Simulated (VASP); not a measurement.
EuFe: single point with PBEsol

EuFe:

```
Eu Fe
1.0
     3.37463    0.00000    0.00000
     0.00000    3.37463    0.00000
     0.00000    0.00000    3.37463
Eu Fe
1 1
Direct
  0.00000 0.00000 0.00000
  0.50000 0.50000 0.50000
```

This cell differs from its parent crystal: volume scaled by 0.980.

| Quantity | Value |
| --- | --- |
| Program | VASP 6.6.1 |
| Task | single point |
| Functional | PBEsol |
| Potentials or basis | VASP PAW PBE potentials, release 64 (Eu, Fe) |
| Cutoff | 520 eV |
| k mesh | 8 × 8 × 8 |
| Occupations | gaussian, width 0.05 eV |
| Spin | collinear spin, ferrimagnetic start |
| Starting moments | [7.34, -2.66] μB |

```
Pressure                                              : 1.2 GPa
Net moment                                            : 4.75 μB per cell
Site moments                                          : Eu +6.57; Fe -2.36 μB
Valence electrons inside the program's atomic spheres : Eu 14.84; Fe 7.02
```

Levels at points of the mesh, in eV from the Fermi level:
Spin up:
| k point | band 12 | band 13 | band 14 | band 15 | band 16 | band 17 | band 18 | band 19 |
| --- | --- | --- | --- | --- | --- | --- | --- | --- |
| (0.00, 0.00, 0.00) | -0.67 | -0.67 | -0.59 | 0.10 | 0.10 | 0.10 | 2.50 | 2.50 |
| (0.50, 0.00, 0.00) | -0.52 | -0.52 | 0.15 | 0.45 | 0.45 | 0.50 | 0.71 | 1.42 |
| (0.50, 0.50, 0.00) | -0.66 | -0.66 | -0.52 | -0.49 | 0.95 | 1.11 | 2.42 | 2.42 |
| (0.50, 0.50, 0.50) | -0.54 | -0.54 | -0.54 | -0.18 | -0.18 | -0.18 | 0.98 | 0.98 |
Spin down:
| k point | band 7 | band 8 | band 9 | band 10 | band 11 | band 12 | band 13 | band 14 |
| --- | --- | --- | --- | --- | --- | --- | --- | --- |
| (0.00, 0.00, 0.00) | -3.26 | -1.85 | -1.85 | -1.85 | 2.30 | 2.30 | 3.81 | 3.81 |
| (0.50, 0.00, 0.00) | -1.88 | -1.88 | -1.87 | -1.77 | -0.24 | 1.79 | 3.36 | 3.36 |
| (0.50, 0.50, 0.00) | -2.34 | -2.34 | -1.54 | -0.75 | 2.32 | 2.32 | 3.05 | 3.73 |
| (0.50, 0.50, 0.50) | -1.97 | -1.52 | -1.52 | -0.98 | -0.98 | -0.98 | 2.12 | 3.93 |

Run time: 3.8 min on 1 thread of Oxide Virtual Turin-like Processor (shared host), peak memory 0.19 GiB.

Caveat: the PAW data sets were made with another functional, which shifts forces and pressure a little; spin-orbit coupling is left out, which moves the levels of the heavy elements; without U or exact exchange the f levels are misplaced, which can close gaps and shift moments and volumes. The state reached can hang on the start; a lower one may exist.
